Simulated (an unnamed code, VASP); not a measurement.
# One calculation of Al2Ru, two programs

```
Al Ru
1.0
    -1.56042    1.56042    4.22181
     1.56042   -1.56042    4.22181
     1.56042    1.56042   -4.22181
Al Ru
2 1
Direct
  0.65920 0.65920 0.00000
  0.34080 0.34080 0.00000
  0.00000 0.00000 0.00000
```

Alike in both runs: task single point; functional PBEsol; k mesh 18 × 18 × 18; occupations gaussian, width 0.1 eV; no spin polarisation.

|  | VASP | unnamed code |
| --- | --- | --- |
| version | VASP 6.6.1 | unnamed code |
| potentials or method | VASP PAW PBE potentials, release 64 (Al, Ru_pv) | scalar-relativistic, plane waves, PAW |
| plane-wave cutoff (eV) | 520 | 460 |
| valence electrons in the cell | 20 | 22 |

The unnamed code gave:

- gap on the k mesh at the Fermi level (eV): none
- pressure (GPa): -0.4
- traceless stress, the component that is largest in VASP (GPa): -0.47
- rms of the force components (eV/Å): 0.023

Question: What did VASP give for the same quantities?

Answer: gap on the k mesh at the Fermi level (eV): none; pressure (GPa): -0.3; traceless stress, the component that is largest in VASP (GPa): -0.45; rms of the force components (eV/Å): 0.023.

VASP's potentials were made for PBE, not for PBEsol. Atom by atom the forces differ by 0.000 eV/Å (rms over components). A gap of «none» marks a metal or a gap that the smearing closes. VASP's potentials hold 20 valence electrons a cell and the unnamed code's 22, so a difference there can come from the potentials and not from the codes.

Time and hardware:

|  | VASP | unnamed code |
| --- | --- | --- |
| wall time | not given | 7.7 s |
| run on | 1 core | 1 thread |
| processor | Intel Xeon 8259CL | Intel Xeon 6975P-C (Granite Rapids) |
| launch command | `mpirun -np 1 vasp_std > vasp.out` | `dft run input.yaml --threads 1 --pin off --max-ram 2560MiB --backend cpu --events-out ev --progress --plain --runs-dir out` |

Each time is that of a single run on a shared host, so it is rough. A time includes anything else that the run computed. The unnamed code was a development build. These times show the scale of the cost.
